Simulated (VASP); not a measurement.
# SiO2 (P1) in VASP: single point with PBE

Aim: the single point of SiO2 with PBE.

Everything below comes from runs of VASP 6.6.1. Logs are shortened: lines on timing, memory, paths and dates and some standing lists are left out, and cuts for length are marked.

### Step 1. The cell of the first run

The typed cell holds 9 atoms: a = 5.105 Å, b = 5.105 Å, c = 5.585 Å, α = 90.00°, β = 90.00°, γ = 120.00°.

### Step 2. Single point, PBE (all Si atoms moved +0.125 Å, as atom 1 along Cartesian [1 -1 0])

Contents of INCAR:

```
SYSTEM = SiO2
PREC = Accurate ; ENCUT = 600
EDIFF = 1E-6 ; ISMEAR = 0
SIGMA = 0.05 ; LREAL = .False.
LASPH = .True. ; NELM = 120
ALGO = Normal ; ISIF = 2
LWAVE = .False. ; LCHARG = .False.
GGA = PE ; NBANDS = 34
GGA_COMPAT = .False.
```

Contents of KPOINTS:

```
regular mesh
0
Gamma
  6 6 4
  0 0 0
```

Contents of POSCAR:

```
SiO2
1.0
    5.1048960568      0.0000000000      0.0000000000
   -2.5524480284      4.4209696688      0.0000000000
    0.0000000000      0.0000000000      5.5846859316
Si O
3 6
Direct
    0.5073179377     -0.0199929776      0.0000000000
    0.5073179377      0.4800070224      0.3333333333
    0.0073179377      0.4800070224      0.6666666667
    0.4159266473      0.2079633236      0.1666666667
    0.2079633236      0.4159266473      0.5000000000
    0.7920366764      0.2079633236      0.8333333333
    0.5840733527      0.7920366764      0.1666666667
    0.7920366764      0.5840733527      0.5000000000
    0.2079633236      0.7920366764      0.8333333333
```

Potentials or basis: VASP PAW PBE potentials, release 64 (Si, O).

Run with:

```sh
> cat potpaw_PBE.64/Si/POTCAR potpaw_PBE.64/O/POTCAR > POTCAR
> mpirun -np 1 vasp_std > vasp.out
```

OUTCAR:

```text
SYSTEM = SiO2
   PREC = Accurate
   ENCUT = 600
   EDIFF = 1E-6
   ISMEAR = 0
   LREAL = .False.
   LASPH = .True.
   NELM = 120
   ISIF = 2
   GGA = PE

 ion  position               nearest neighbor table
   1  0.507  0.980  0.000-   7 1.52   6 1.63   9 1.63   4 1.73
   2  0.507  0.480  0.333-   4 1.54   8 1.58   5 1.68   7 1.71
   3  0.007  0.480  0.667-   5 1.54   6 1.57   9 1.68   8 1.71
   4  0.416  0.208  0.167-   2 1.54   1 1.73
   5  0.208  0.416  0.500-   3 1.54   2 1.68
   6  0.792  0.208  0.833-   3 1.57   1 1.63
   7  0.584  0.792  0.167-   1 1.52   2 1.71
   8  0.792  0.584  0.500-   2 1.58   3 1.71
   9  0.208  0.792  0.833-   1 1.63   3 1.68

  LATTYP: Found a hexagonal cell.
 ALAT       =     5.1048960568
 C/A-ratio  =     1.0939862182

  Lattice vectors:

 A1 = (   5.1048960568,   0.0000000000,   0.0000000000)
 A2 = (  -2.5524480284,   4.4209696688,   0.0000000000)
 A3 = (   0.0000000000,   0.0000000000,   5.5846859316)

Analysis of symmetry for initial positions (statically):
=====================================================================
 Subroutine PRICEL returns:
 Original cell was already a primitive cell.

 Routine SETGRP: Setting up the symmetry group for a
 hexagonal supercell.

 Subroutine GETGRP returns: Found  1 space group operations
 (whereof  1 operations were pure point group operations)
 out of a pool of 24 trial point group operations.

The static configuration has the point symmetry C_1 .

Analysis of symmetry for dynamics (positions and initial velocities):
=====================================================================
 Subroutine PRICEL returns:
 Original cell was already a primitive cell.

 Routine SETGRP: Setting up the symmetry group for a
 hexagonal supercell.

 Subroutine GETGRP returns: Found  1 space group operations
 (whereof  1 operations were pure point group operations)
 out of a pool of 24 trial point group operations.

The dynamic configuration has the point symmetry C_1 .

 Subroutine INISYM returns: Found  1 space group operations
 (whereof  1 operations are pure point group operations),
 and found     1 'primitive' translations

----------------------------------------------------------------------------------------

                                     Primitive cell

  volume of cell :     126.0385

  direct lattice vectors                    reciprocal lattice vectors
     5.104896057  0.000000000  0.000000000     0.195890374  0.113097360  0.000000000
    -2.552448028  4.420969669  0.000000000     0.000000000  0.226194721  0.000000000
     0.000000000  0.000000000  5.584685932     0.000000000  0.000000000  0.179061099

  length of vectors
     5.104896057  5.104896057  5.584685932     0.226194721  0.226194721  0.179061099

  position of ions in fractional coordinates (direct lattice)
     0.507317938  0.980007022  0.000000000
     0.507317938  0.480007022  0.333333333
     0.007317938  0.480007022  0.666666667
     0.415926647  0.207963324  0.166666667
     0.207963324  0.415926647  0.500000000
     0.792036676  0.207963324  0.833333333
     0.584073353  0.792036676  0.166666667
     0.792036676  0.584073353  0.500000000
     0.207963324  0.792036676  0.833333333

  ion indices of the primitive-cell ions
   primitive index   ion index
                 1           1
                 2           2
                 3           3
                 4           4
                 5           5
                 6           6
                 7           7
                 8           8
                 9           9

----------------------------------------------------------------------------------------

 KPOINTS: regular mesh

Automatic generation of k-mesh.
 Grid dimensions read from file:
 generate k-points for:    6    6    4

 Generating k-lattice:

  Cartesian coordinates                     Fractional coordinates (reciprocal lattice)
     0.032648396  0.018849560  0.000000000     0.166666667 -0.000000000  0.000000000
     0.000000000  0.037699120  0.000000000     0.000000000  0.166666667  0.000000000
     0.000000000  0.000000000  0.044765275     0.000000000  0.000000000  0.250000000

  Length of vectors
     0.037699120  0.037699120  0.044765275

  Shift w.r.t. Gamma in fractional coordinates (k-lattice)
     0.000000000  0.000000000  0.000000000

 Subroutine IBZKPT returns following result:
 ===========================================

 Found     76 irreducible k-points:

 Following reciprocal coordinates:
            Coordinates               Weight
  0.000000  0.000000  0.000000      1.000000
  0.166667 -0.000000  0.000000      2.000000
  0.000000  0.166667  0.000000      2.000000
 -0.166667  0.166667  0.000000      2.000000
  0.333333  0.000000  0.000000      2.000000
  0.000000  0.333333  0.000000      2.000000
[... 16 lines left out ...]
  0.000000  0.166667  0.250000      2.000000
 -0.166667  0.166667  0.250000      2.000000
 [... further k-points ...]
   k-points           NKPTS =     76   k-points in BZ     NKDIM =     76   number of bands    NBANDS=     34
   number of dos      NEDOS =    301   number of ions     NIONS =      9
   total plane-waves  NPLWV =  84672
   dimension x,y,z NGX =    42 NGY =   42 NGZ =   48
   dimension x,y,z NGXF=    84 NGYF=   84 NGZF=   96
   ions per type =               3   6
   NGX,Y,Z   is equivalent  to a cutoff of  13.68, 13.68, 14.29 a.u.
   NGXF,Y,Z  is equivalent  to a cutoff of  27.36, 27.36, 28.58 a.u.
 SYSTEM =  SiO2
   PREC   = accura    normal or accurate (medium, high low for compatibility)
   ISTART =      0    job   : 0-new  1-cont  2-samecut
   ICHARG =      2    charge: 1-file 2-atom 10-const
   ISPIN  =      1    spin polarized calculation?
   LNONCOLLINEAR =      F non collinear calculations
   LSORBIT =      F    spin-orbit coupling
   LASPH  =      T    aspherical Exc in radial PAW
   ENCUT  =  600.0 eV  44.10 Ry    6.64 a.u.  10.20 10.20 11.15*2*pi/ulx,y,z
   NELM   =    120;   NELMIN=  2; NELMDL= -5     # of ELM steps
   EDIFF  = 0.1E-05   stopping-criterion for ELM
   LREAL  =      F    real-space projection
   EDIFFG = 0.1E-04   stopping-criterion for IOM
   NSW    =      0    number of steps for IOM
   IBRION =     -1    ionic relax: 0-MD 1-quasi-New 2-CG
   NFREE  =      0    steps in history (QN), initial steepest desc. (CG)
   ISIF   =      2    stress and relaxation
   ISYM   =      2    0-nonsym 1-usesym 2-fastsym
   POTIM  = 0.5000    time-step for ionic-motion
   TEBEG  =    0.0;   TEEND  =   0.0 temperature during run
   PSTRESS=    0.0 pullay stress
   NELECT =      48.0000    total number of electrons
   NUPDOWN=      -1.0000    fix difference up-down
   EMIN   =  10.00;   EMAX   =-10.00  energy-range for DOS
   EFERMI =   0.00;   METHOD = LEGACY
   ISMEAR =     0;   SIGMA  =   0.05  broadening in eV -4-tet -1-fermi 0-gaus
   EFERMI_NEDOS =   21; number of points for ismear=-14 and -15
   IALGO  =     38    algorithm
   IMIX   =      4    mixing-type and parameters
     AMIX     =   0.40;   BMIX     =  1.00
     AMIX_MAG =   1.60;   BMIX_MAG =  1.00
  volume/ion in A,a.u.               =      14.00        94.51
  Fermi-wavevector in a.u.,A,eV,Ry     =   1.186645  2.242434 19.158725  1.408127
  Thomas-Fermi vector in A             =   2.322813
   LORBIT       =      0    0 simple, 1 ext, 2 COOP (PROOUT), +10 PAW based schemes
   GGA     = PE    functional components
   LHFCALC =     F    Hartree Fock is set to
   AEXX    =    0.0000 exact exchange contribution
   IVDW    =     0    specifies the selected vdW correction
   LEPSILON=     F    determine dielectric tensor
   LRPA    =     F    only Hartree local field effects (RPA)
 non-spin polarized calculation
 Gauss-broadening in eV      SIGMA  =   0.05
  energy-cutoff  :      600.00
  volume of cell :      126.04
 maximum number of plane-waves:      4234
 NGX is ok and might be reduce to    42
   NGX = 21   NGY = 21   NGZ = 23

 number of electron      48.0000013 magnetization

 Free energy of the ion-electron system (eV)
  ---------------------------------------------------
  ext. energy  EPLUGINS =         0.00000000
  ---------------------------------------------------
  free energy    TOTEN  =       -70.36452313 eV

  energy without entropy =      -70.36452313  energy(sigma->0) =      -70.36452313

 E-fermi :   0.6300     XC(G=0):  -8.6143

 val. band max:        0.3606654978   @ k =   0.0000   0.0000   0.5000
 cond. band min:       5.8300026028   @ k =   0.0000   0.0000   0.0000
 fundamental gap:      5.4693371050
 Fermi energy:         0.6299597931

 k-point     1 :       0.0000    0.0000    0.0000
  band No.  band energies     occupation
      1     -18.9873      2.00000
      2     -17.6584      2.00000
      3     -17.6360      2.00000
      4     -17.0225      2.00000
      5     -16.8670      2.00000
      6     -16.7660      2.00000
[... 26 lines left out ...]
     33      12.9687      0.00000
     34      13.1161      0.00000

 k-point     2 :       0.1667   -0.0000    0.0000
  band No.  band energies     occupation
      1     -18.9180      2.00000
      2     -17.8075      2.00000
      3     -17.5332      2.00000
      4     -17.0422      2.00000
      5     -16.9427      2.00000
      6     -16.7286      2.00000
[... 26 lines left out ...]
     33      12.7473      0.00000
     34      13.3544      0.00000

 k-point     3 :       0.0000    0.1667    0.0000
  band No.  band energies     occupation
      1     -18.9180      2.00000
      2     -17.7794      2.00000
      3     -17.5730      2.00000
      4     -17.0747      2.00000
      5     -16.8803      2.00000
      6     -16.7462      2.00000
[... 26 lines left out ...]
     33      12.7491      0.00000
     34      13.3293      0.00000
[... 704 lines left out ...]
 k-point    23 :       0.0000    0.1667    0.2500
  band No.  band energies     occupation
      1     -18.8361      2.00000
      2     -18.0624      2.00000
      3     -17.4305      2.00000
      4     -17.0564      2.00000
      5     -16.8877      2.00000
      6     -16.6807      2.00000
[... 26 lines left out ...]
     33      12.0680      0.00000
     34      12.6958      0.00000

 k-point    24 :      -0.1667    0.1667    0.2500
  band No.  band energies     occupation
      1     -18.8129      2.00000
      2     -18.1486      2.00000
      3     -17.3054      2.00000
      4     -17.0851      2.00000
      5     -16.8839      2.00000
      6     -16.7174      2.00000
[... 26 lines left out ...]
     33      12.3450      0.00000
     34      12.7188      0.00000

 [... further k-points ...]

------------------------ aborting loop because EDIFF is reached ----------------------------------------

  FORCE on cell =-STRESS in cart. coord.  units (eV):
  Direction    XX          YY          ZZ          XY          YZ          ZX
  --------------------------------------------------------------------------------------
  -------------------------------------------------------------------------------------
  Total        1.4291328      1.4247007      2.8851733     -0.4425540     -0.0649170     -0.0611472
  in kB       18.1668648     18.1105247     36.6757739     -5.6256619     -0.8252127     -0.7772914
  external PRESSURE =      24.3177211 kB  Pullay stress =       0.0000000 kB

 VOLUME and BASIS-vectors are now :
 -----------------------------------------------------------------------------
  energy-cutoff  :      600.00
  volume of cell :      126.04
      direct lattice vectors                 reciprocal lattice vectors
     5.104896057  0.000000000  0.000000000     0.195890374  0.113097360  0.000000000
    -2.552448028  4.420969669  0.000000000     0.000000000  0.226194721  0.000000000
     0.000000000  0.000000000  5.584685932     0.000000000  0.000000000  0.179061099

 POSITION                                       TOTAL-FORCE (eV/Angst)
 -----------------------------------------------------------------------------------
      0.08839      4.33258      0.00000        -3.442934      2.699608     -1.322125
      1.36461      2.12210      1.86156        -2.370898      2.888532      0.660230
     -1.18784      2.12210      3.72312        -3.147772      3.372984      0.661647
      1.59245      0.91940      0.93078         1.494531     -2.924552     -2.323431
     -0.00000      1.83880      2.79234         2.907663     -0.554464     -2.102296
      3.51245      0.91940      4.65390        -0.090698     -1.210297      0.783836
      0.96000      3.50157      0.93078         2.272632     -2.958499      2.677255
      2.55245      2.58217      2.79234         2.092129     -0.344487      1.420027
     -0.96000      3.50157      4.65390         0.285347     -0.968826     -0.455144
 -----------------------------------------------------------------------------------
    total drift:                               -0.000306      0.000314      0.000001

  FREE ENERGIE OF THE ION-ELECTRON SYSTEM (eV)
  ---------------------------------------------------
  free  energy   TOTEN  =       -70.3645231315 eV

  energy  without entropy=      -70.3645231315  energy(sigma->0) =      -70.36452313
```

Wall time 8 min (1 thread of Oxide Virtual Turin-like, shared host); peak memory 0.43 GiB.

What came out:

| Quantity | Value |
| --- | --- |
| Free energy | -70.3645 eV |
| Pressure | 2.4 GPa |
| Largest force | 4.661 eV/Å |
| Band gap on the k mesh | 5.47 eV (least direct gap 5.66 eV) |

Forces on the atoms (eV/Å):
```
Si  -3.443  2.700 -1.322
Si  -2.371  2.889  0.660
Si  -3.148  3.373  0.662
O    1.495 -2.925 -2.323
O    2.908 -0.554 -2.102
O   -0.091 -1.210  0.784
O    2.273 -2.958  2.677
O    2.092 -0.344  1.420
O    0.285 -0.969 -0.455
```

Caveat: the cell differs from its parent crystal (all Si atoms moved +0.125 Å, as atom 1 along Cartesian [1 -1 0]); forces of over 1 eV/Å act on the atoms, so gaps and moduli don't describe the material at rest. A k mesh can miss the band edges.
